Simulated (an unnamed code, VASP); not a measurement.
# Sb in VASP and in the unnamed code

```
CELL_PARAMETERS angstrom
2.19361 1.26648 3.74400
-2.19361 1.26648 3.74400
0.00000 -2.53297 3.74400
ATOMIC_POSITIONS crystal
Sb 0.23364 0.23364 0.23364
Sb 0.76636 0.76636 0.76636
```

Change from the starting cell: equal xx and yy strain of +2 %.

Alike in both runs: task single point; functional LDA; k mesh 12 × 12 × 12; occupations fermi-dirac, width 0.03 eV; no spin polarisation.

|  | VASP | unnamed code |
| --- | --- | --- |
| version | VASP 6.6.1 | unnamed code |
| potentials or method | VASP PAW LDA potentials, release 64 (Sb), cutoff 520 eV | all-electron LAPW, scalar-relativistic |

|  | VASP | unnamed code | unnamed code less VASP |
| --- | --- | --- | --- |
| pressure (GPa) | -2.8 | -3.0 | -0.19 |
| traceless stress, the component that is largest in VASP (GPa) | 0.54 | 0.60 | +0.060 |
| rms of the force components (eV/Å) | 0.011 | 0.042 | +0.0314 |

LDA's correlation is that of Perdew and Zunger in VASP and of Perdew and Wang (1992) in the unnamed code. Atom by atom the forces differ by 0.031 eV/Å (rms over components). The unnamed code ran all-electron here, and VASP with PAW potentials.

Spin-orbit coupling is off throughout.

Run times:

- unnamed code: 57 s of wall time on 1 thread of an Arm Neoverse V1, started by `dft run input.yaml --threads 1 --pin off --max-ram 3072MiB --backend cpu --events-out ev --progress --plain --runs-dir out`.

Each time is that of a single run on a shared host, so it is rough. A time includes anything else that the run computed. The unnamed code was a development build. These times show the scale of the cost.
